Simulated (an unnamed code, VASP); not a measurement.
# ScZnC4N4: VASP beside the unnamed code

```
CELL_PARAMETERS angstrom
6.00387 0.00000 0.00000
0.00000 6.00387 0.00000
0.00000 0.00000 6.00387
ATOMIC_POSITIONS crystal
Sc 0.00000 0.00000 0.00000
Zn 0.50000 0.50000 0.50000
C 0.19444 0.19444 0.19444
C 0.19444 0.80556 0.80556
C 0.80556 0.19444 0.80556
C 0.80556 0.80556 0.19444
N 0.30695 0.30695 0.30695
N 0.30695 0.69305 0.69305
N 0.69305 0.30695 0.69305
N 0.69305 0.69305 0.30695
```

Alike in both runs: task relaxation of cell and atoms; functional PBE; k mesh 4 × 4 × 4; occupations gaussian, width 0.1 eV; no spin polarisation.

```csv
,VASP,unnamed code
version,VASP 6.6.1,unnamed code
potentials or method,"VASP PAW PBE potentials, release 64 (Sc_sv, Zn, C, N)","scalar-relativistic, plane waves, PAW"
plane-wave cutoff (eV),600,420
valence electrons in the cell,59,59
```

VASP gave:

```
gap on the k mesh at the Fermi level, each at its own relaxed structure (eV)  : none
relaxed volume (Å³/atom)                                                      : 24.25
relaxed length of the cell vector where the two differ most in proportion (Å) : 6.236
```

**Question.** What did the unnamed code give for the same quantities?

**Answer.** gap on the k mesh at the Fermi level, each at its own relaxed structure (eV): none; relaxed volume (Å³/atom): 24.07; relaxed length of the cell vector where the two differ most in proportion (Å): 6.221.

A gap of «none» marks a metal or a gap that the smearing closes.

Noted on VASP's run: the standard files for N, O and F lose accuracy on very short bonds.

Cost of the runs:

- unnamed code: 45 s of wall time on 1 thread of an Intel Xeon Platinum 8375C (Ice Lake), started by `dft run input.yaml --threads 1 --pin off --max-ram 2560MiB --backend cpu --events-out ev --progress --plain --runs-dir out`.

Each time is that of a single run on a host shared with other jobs, which can slow it. The unnamed code's time covers its whole relaxation, of 6 steps. The unnamed code was a development build. These times show the scale of the cost.
